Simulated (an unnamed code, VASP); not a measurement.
Two plane-wave programs on BaO

```
Ba O
1.0
     0.00000    2.76447    2.76447
     2.76447    0.00000    2.76447
     2.76447    2.76447    0.00000
Ba O
1 1
Direct
  0.00000 0.00000 0.00000
  0.50000 0.50000 0.50000
```

Alike in both runs: functional PBE; dispersion D3(BJ); k mesh 8 × 8 × 8; occupations gaussian, width 0.02 eV; no spin polarisation.

The unnamed code relaxed the structure, and its values are those at the end. VASP's run is a single point on that final structure, the one shown.

|  | VASP | unnamed code |
| --- | --- | --- |
| version | VASP 6.6.1 | unnamed code |
| potentials or method | VASP PAW PBE potentials, release 64 (Ba_sv, O_h) | scalar-relativistic, plane waves, PAW |
| plane-wave cutoff (eV) | 1340 | 420 |
| valence electrons in the cell | 16 | 16 |

The unnamed code gave:

| Item | Value |
| --- | --- |
| gap on the k mesh at the Fermi level (eV) | 2.02 |
| least direct gap on the mesh (eV) | 2.02 |
| pressure (GPa) | 0.0 |

Problem. Estimate VASP's values.

Solution. gap on the k mesh at the Fermi level (eV): 1.96; least direct gap on the mesh (eV): 1.96; pressure (GPa): 1.6.

Neither program's run includes spin-orbit coupling.

Run times:

|  | unnamed code | VASP |
| --- | --- | --- |
| wall time | 4 s | not given |
| run on | 2 threads | 1 core |
| processor | Intel Xeon Platinum 8488C (Sapphire Rapids) | AMD EPYC 7R13 (Zen 3) |
| launch command | `dft run input.yaml --threads 2 --pin off --max-ram 5120MiB --backend cpu --events-out ev --progress --plain --runs-dir out` | `mpirun -np 1 vasp_std > vasp.out` |

Each run was timed once on a shared host, so it is rough. The unnamed code's time covers its whole relaxation, of 7 steps. The unnamed code was a development build.
